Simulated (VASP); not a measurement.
# BN (P6_3/mmc) in VASP: a series of runs, part 2 of 2

VASP 6.6.1. Earlier steps stand in the parts before.

## (4) Elastic constants, PBEsol

The input, INCAR:

```
SYSTEM = BN
  ALGO = Normal
  EDIFF = 1E-8
  ENCUT = 600
  GGA = PS
  IBRION = 6
  ISIF = 3
  ISMEAR = 0
  LASPH = .True.
  LCHARG = .True.
  LREAL = .False.
  LWAVE = .False.
  NELM = 80
  NFREE = 2
  NSW = 1
  POTIM = 0.015
  PREC = Accurate
  SIGMA = 0.01
```

The input, KPOINTS:

```
k-points
0
Gamma
  12 12 4
  0 0 0
```

The input, POSCAR:

```
BN
1.0
    2.5043123440      0.0000000000      0.0000000000
   -1.2521561720      2.1687981090      0.0000000000
    0.0000000000      0.0000000000      7.0328502833
B N
2 2
Direct
    0.3333333333      0.6666666667      0.2500000000
    0.6666666667      0.3333333333      0.7500000000
    0.3333333333      0.6666666667      0.7500000000
    0.6666666667      0.3333333333      0.2500000000
```

Potentials or basis: VASP PAW PBE potentials, release 64 (B, N).

Started as:

```sh
$ cat potpaw_PBE.64/B/POTCAR potpaw_PBE.64/N/POTCAR > POTCAR
$ mpirun -np 1 vasp_std > vasp.out
```

OUTCAR:

```text
SYSTEM = BN
   EDIFF = 1E-8
   ENCUT = 600
   GGA = PS
   IBRION = 6
   ISIF = 3
   ISMEAR = 0
   LASPH = .True.
   LREAL = .False.
   NELM = 80
   NFREE = 2
   NSW = 1
   POTIM = 0.015
   PREC = Accurate

 ion  position               nearest neighbor table
   1  0.333  0.667  0.250-   4 1.45   4 1.45   4 1.45
   2  0.667  0.333  0.750-   3 1.45   3 1.45   3 1.45
   3  0.333  0.667  0.750-   2 1.45   2 1.45   2 1.45
   4  0.667  0.333  0.250-   1 1.45   1 1.45   1 1.45

  LATTYP: Found a hexagonal cell.
 ALAT       =     2.5043123440
 C/A-ratio  =     2.8082959780

  Lattice vectors:

 A1 = (   2.5043123440,   0.0000000000,   0.0000000000)
 A2 = (  -1.2521561720,   2.1687981090,   0.0000000000)
 A3 = (   0.0000000000,   0.0000000000,   7.0328502833)

Analysis of symmetry for initial positions (statically):
=====================================================================
 Subroutine PRICEL returns:
 Original cell was already a primitive cell.

 Routine SETGRP: Setting up the symmetry group for a
 hexagonal supercell.

 Subroutine GETGRP returns: Found 24 space group operations
 (whereof 12 operations were pure point group operations)
 out of a pool of 24 trial point group operations.

The static configuration has the point symmetry D_3d.
 The point group associated with its full space group is D_6h.
[... 757 lines left out ...]
     10      11.2363      0.00000
     11      13.2632      0.00000
     12      13.2668      0.00000
[... 376 lines left out ...]
  FREE ENERGIE OF THE ION-ELECTRON SYSTEM (eV)
  ---------------------------------------------------
  free  energy   TOTEN  =       -36.5762598815 eV

  energy  without entropy=      -36.5762598815  energy(sigma->0) =      -36.57625988

 INTERNAL STRAIN TENSORS FROM STRAINED CELLS
 ============================================

 INTERNAL STRAIN TENSOR FOR ION    1 for displacements in x,y,z  (eV/Angst):
          X           Y           Z          XY          YZ          ZX
  --------------------------------------------------------------------------------
  x     0.00000     0.00000    -0.00000   -13.03057     0.00000     0.00000
  y   -13.07306    13.12325     0.00000    -0.00010    -0.00001    -0.00003
  z     0.00000    -0.00000     0.00000    -0.00000     0.00169     0.00000

 INTERNAL STRAIN TENSORS FROM DISPLACED ATOMS
 ============================================

 INTERNAL STRAIN TENSOR FOR ION    1 for displacements in x,y,z  (eV/Angst):
          X           Y           Z          XY          YZ          ZX
  --------------------------------------------------------------------------------
  x     0.00000     0.00000     0.00000   -13.05004     0.00000     0.00000
  y   -13.05004    13.05004    -0.00000     0.00000     0.00000     0.00000
  z     0.00000    -0.00000    -0.00000     0.00000    -0.00000     0.00000

 INTERNAL STRAIN TENSOR FOR ION    4 for displacements in x,y,z  (eV/Angst):
          X           Y           Z          XY          YZ          ZX
  --------------------------------------------------------------------------------
  x     0.00000     0.00000     0.00000    13.13665     0.00000     0.00000
  y    13.13665   -13.13665     0.00000     0.00000     0.00000     0.00000
  z     0.00000     0.00000     0.00000     0.00000     0.00000     0.00000

 Eigenvectors and eigenvalues of the dynamical matrix
 ----------------------------------------------------

   1 f  =   40.838883 THz   256.598271 2PiTHz 1362.238513 cm-1   168.895974 meV
             X         Y         Z           dx          dy          dz
     -0.000000  1.445865  1.758213     0.000000    0.531189    0.000000
      1.252156  0.722933  5.274638     0.000000    0.531189    0.000000
     -0.000000  1.445865  5.274638    -0.000000   -0.466731    0.000000
      1.252156  0.722933  1.758213    -0.000000   -0.466731    0.000000
[... 71 lines left out ...]
  12 f/i=    0.002278 THz     0.014313 2PiTHz    0.075984 cm-1     0.009421 meV
             X         Y         Z           dx          dy          dz
     -0.000000  1.445865  1.758213     0.000000   -0.000000   -0.466806
      1.252156  0.722933  5.274638     0.000000   -0.000000   -0.466806
     -0.000000  1.445865  5.274638     0.000000   -0.000000   -0.531123
      1.252156  0.722933  1.758213     0.000000   -0.000000   -0.531123

--------------------------------------------------------------------------------------------------------

 ELASTIC MODULI CONTR FROM IONIC RELAXATION (kBar)
 Direction    XX          YY          ZZ          XY          YZ          ZX
 --------------------------------------------------------------------------------
 XX        -351.3377    351.3377      0.0000      0.0000      0.0000      0.0000
 YY         351.3377   -351.3377     -0.0000     -0.0000     -0.0000      0.0000
 ZZ           0.0000     -0.0000     -0.0000     -0.0000     -0.0000      0.0000
 XY           0.0000     -0.0000     -0.0000   -351.3377      0.0000      0.0000
 YZ           0.0000     -0.0000     -0.0000      0.0000     -0.0000      0.0000
 ZX           0.0000      0.0000      0.0000      0.0000      0.0000      0.0000
 --------------------------------------------------------------------------------

 TOTAL ELASTIC MODULI (kBar)
 Direction    XX          YY          ZZ          XY          YZ          ZX
 --------------------------------------------------------------------------------
 XX        8299.6829   1942.2777      9.7058      0.0000      0.0000     -0.0000
 YY        1942.2777   8299.6829      9.7058     -0.0000     -0.0000      0.0000
 ZZ           9.7058      9.7058     86.2240     -0.0000      0.0000      0.0000
 XY           0.0000     -0.0000     -0.0000   3178.7026      0.0000     -0.0000
 YZ          -0.0000      0.0000      0.0000      0.0000     20.8999      0.0000
 ZX           0.0000      0.0000      0.0000      0.0000      0.0000     20.9014
 --------------------------------------------------------------------------------
```

stdout:

```text
POSCAR found type information on POSCAR B N
 POSCAR found :  2 types and       4 ions
 scaLAPACK will be used
 -----------------------------------------------------------------------------
|                                                                             |
|                                                                             |
|     You enforced a specific xc type in the INCAR file but a different       |
|     I HOPE YOU KNOW WHAT YOU ARE DOING!                                     |
[... 40 lines left out ...]
 Finite differences progress:
 bond charge predicted
 Finite differences progress:
 bond charge predicted
 Finite differences progress:
 bond charge predicted
 Finite differences progress:
 bond charge predicted
 Finite differences progress:
 bond charge predicted
 Finite differences progress:
 bond charge predicted
 Finite differences progress:
```

Wall time 14 min (1 thread of Intel Xeon 8259CL, shared host); peak memory 0.35 GiB.

What came out:

```
Voigt bulk modulus                                      : 229 GPa
Highest phonon frequency at Γ, LO-TO splitting left out : 1362 cm⁻¹
```

Phonon frequencies in cm⁻¹ (negative: imaginary):
```
              q point                                 frequencies
(0.000, 0.000, 0.000)  0 0 0 32 32 64 755 795 1362 1362 1362 1362
```

Elastic tensor in Voigt notation (GPa, in the Cartesian axes of the cell as first typed):
```
830 195   1   0   0   0
195 830   1   0   0   0
  1   1   8   0   0   0
  0   0   0   2   0   0
  0   0   0   0   2   0
  0   0   0   0   0 318
```

Clamped-ion elastic tensor (GPa):
```
865 159   1   0   0   0
159 865   1   0   0   0
  1   1   8   0   0   0
  0   0   0   2   0   0
  0   0   0   0   2   0
  0   0   0   0   0 353
```

Pressure term: the pressures along x, y and z are 0.30, 0.30 and −0.25 GPa, from the first "in kB" line of OUTCAR. With IBRION = 6, VASP's tables follow a convention in which the nine constants of the upper-left block (C11, C12, …, C33) lack the cell's pressure, while stability, moduli and sound speeds follow from the slopes of stress against strain, which include it. So each of those nine had the mean of the pressures along its two axes added, and the others, such as C44, are unchanged. For a stress that isn't hydrostatic this is approximate, and the constants may still be off by about 0.55 GPa. The table in the OUTCAR excerpt is as VASP printed it.

Caveat: the PAW data sets were made with another functional, which shifts forces and pressure a little; this functional lacks dispersion, which binds the layers, so the pressure and a relaxed spacing across them are unreliable.
